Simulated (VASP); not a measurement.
Input of a VASP 6.6.1 run:

Contents of INCAR:

```
PREC = Accurate ; ENCUT = 520
EDIFF = 1E-8 ; ISMEAR = -1
SIGMA = 0.01 ; LREAL = Auto
LASPH = True ; NELM = 80
ALGO = Normal ; ISIF = 2
LWAVE = False ; LCHARG = False
GGA = PE ; LEFG = True
NELECT = 486.0 ; NBANDS = 276
LUSENCCL = False
```

File KPOINTS:

```
Automatic mesh
0
Gamma
  2 2 2
```

The input POSCAR:

```
In27As26S
1.0
    0.0000000000      9.0540000000      9.0540000000
    9.0540000000      0.0000000000      9.0540000000
    9.0540000000      9.0540000000      0.0000000000
In S As
27 1 26
Direct
    0.0000000000      0.0000000000      0.0000000000
    0.0000000000      0.0000000000      0.3333333333
    0.0000000000      0.0000000000      0.6666666667
    0.0000000000      0.3333333333      0.0000000000
    0.0000000000      0.3333333333      0.3333333333
    0.0000000000      0.3333333333      0.6666666667
    0.0000000000      0.6666666667      0.0000000000
    0.0000000000      0.6666666667      0.3333333333
    0.0000000000      0.6666666667      0.6666666667
    0.3333333333      0.0000000000      0.0000000000
    0.3333333333      0.0000000000      0.3333333333
    0.3333333333      0.0000000000      0.6666666667
    0.3333333333      0.3333333333      0.0000000000
    0.3333333333      0.3333333333      0.3333333333
    0.3333333333      0.3333333333      0.6666666667
    0.3333333333      0.6666666667      0.0000000000
    0.3333333333      0.6666666667      0.3333333333
    0.3333333333      0.6666666667      0.6666666667
    0.6666666667      0.0000000000      0.0000000000
    0.6666666667      0.0000000000      0.3333333333
    0.6666666667      0.0000000000      0.6666666667
    0.6666666667      0.3333333333      0.0000000000
    0.6666666667      0.3333333333      0.3333333333
    0.6666666667      0.3333333333      0.6666666667
    0.6666666667      0.6666666667      0.0000000000
    0.6666666667      0.6666666667      0.3333333333
    0.6666666667      0.6666666667      0.6666666667
    0.0833333333      0.0833333333      0.0833333333
    0.0833333333      0.0833333333      0.4166666667
    0.0833333333      0.0833333333      0.7500000000
    0.0833333333      0.4166666667      0.0833333333
    0.0833333333      0.4166666667      0.4166666667
    0.0833333333      0.4166666667      0.7500000000
    0.0833333333      0.7500000000      0.0833333333
    0.0833333333      0.7500000000      0.4166666667
    0.0833333333      0.7500000000      0.7500000000
    0.4166666667      0.0833333333      0.0833333333
    0.4166666667      0.0833333333      0.4166666667
    0.4166666667      0.0833333333      0.7500000000
    0.4166666667      0.4166666667      0.0833333333
    0.4166666667      0.4166666667      0.4166666667
    0.4166666667      0.4166666667      0.7500000000
    0.4166666667      0.7500000000      0.0833333333
    0.4166666667      0.7500000000      0.4166666667
    0.4166666667      0.7500000000      0.7500000000
    0.7500000000      0.0833333333      0.0833333333
    0.7500000000      0.0833333333      0.4166666667
    0.7500000000      0.0833333333      0.7500000000
    0.7500000000      0.4166666667      0.0833333333
    0.7500000000      0.4166666667      0.4166666667
    0.7500000000      0.4166666667      0.7500000000
    0.7500000000      0.7500000000      0.0833333333
    0.7500000000      0.7500000000      0.4166666667
    0.7500000000      0.7500000000      0.7500000000
```

Potentials or basis: VASP PAW PBE potentials, release 64 (In_d, S, As).

Run with:

```console
$ cat potpaw_PBE.64/In_d/POTCAR potpaw_PBE.64/S/POTCAR potpaw_PBE.64/As/POTCAR > POTCAR
$ mpirun -np 1 vasp_std > vasp.out
```

(1) Predict the largest force.

Results:

(1) 0.250 eV/Å.

Caveat: the cell carries a net charge on a neutralising background, which shifts energy and pressure; without QUAD_EFG the Cq values of the log hold for a quadrupole moment of 1 mb, not for the nuclei.

Time and hardware: the VASP run behind this (54 atoms in its input) took 5 min of wall time on one NVIDIA H100 GPU, with one MPI rank of AMD EPYC 7R13 (Zen 3). The host and GPU were shared with other jobs, which can slow a run.
